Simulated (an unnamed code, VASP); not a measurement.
# One calculation of Hf6Al2O15, two programs

```
Al Hf O
1.0
     7.33827    6.83945    0.00000
    -3.63055    3.38103    0.00000
     0.00000    0.00000    5.14374
Al Hf O
2 6 15
Direct
  0.99256 0.57585 0.46955
  0.25744 0.92415 0.46955
  0.48819 0.49262 0.51673
  0.76181 0.00738 0.51673
  0.99415 0.95320 0.97713
  0.51453 0.99427 0.99688
  0.25585 0.54680 0.97713
  0.73547 0.50573 0.99688
  0.62500 0.25000 0.70039
  0.37457 0.79816 0.71267
  0.87543 0.70184 0.71267
  0.12500 0.75000 0.70877
  0.62500 0.75000 0.77499
  0.41464 0.33264 0.89755
  0.83536 0.16736 0.89755
  0.12500 0.75000 0.24313
  0.62500 0.75000 0.27902
  0.31360 0.27384 0.40779
  0.93640 0.22616 0.40779
  0.12500 0.25000 0.93314
  0.62500 0.25000 0.23935
  0.37652 0.78252 0.23370
  0.87348 0.71748 0.23370
```

Alike in both runs: task single point; functional PBEsol; k mesh 4 × 6 × 6; occupations gaussian, width 0.02 eV; no spin polarisation.

|  | VASP | unnamed code |
| --- | --- | --- |
| version | VASP 6.6.1 | unnamed code |
| potentials or method | VASP PAW PBE potentials, release 64 (Al, Hf_pv, O) | scalar-relativistic, plane waves, PAW |
| plane-wave cutoff (eV) | 520 | 600 |
| valence electrons in the cell | 156 | 252 |

```csv
,VASP,unnamed code,unnamed code less VASP
gap on the k mesh at the Fermi level (eV),4.02,4.04,+0.018
least direct gap on the mesh (eV),4.05,4.08,+0.024
pressure (GPa),-2.4,0.0,+2.41
rms of the force components (eV/Å),0.057,0.002,-0.0552
```

VASP's potentials were made for PBE, not for PBEsol, and the unnamed code warns of the same on its side. With one functional, cell and mesh, what is left measures potentials, basis and numerics. VASP's potentials hold 156 valence electrons a cell and the unnamed code's 252, so a difference there can come from the potentials and not from the codes.

Spin-orbit coupling is off throughout.

Run times:

|  | VASP | unnamed code |
| --- | --- | --- |
| wall time | not given | 44 s |
| run on | 4 cores (one MPI rank each) | 10 threads |
| processor | virtual AMD Turin | Intel Xeon at 2.6 GHz (Ice Lake) |
| launch command | `mpirun -np 4 vasp_std > vasp.out` | `dft run input.yaml --threads 10 --pin off --max-ram 6144MiB --backend cpu --events-out ev --progress --plain --runs-dir out` |

Each run was timed once on a shared host, so it is rough. A run may also have computed things that aren't shown. The unnamed code was a development build. These times show the scale of the cost.
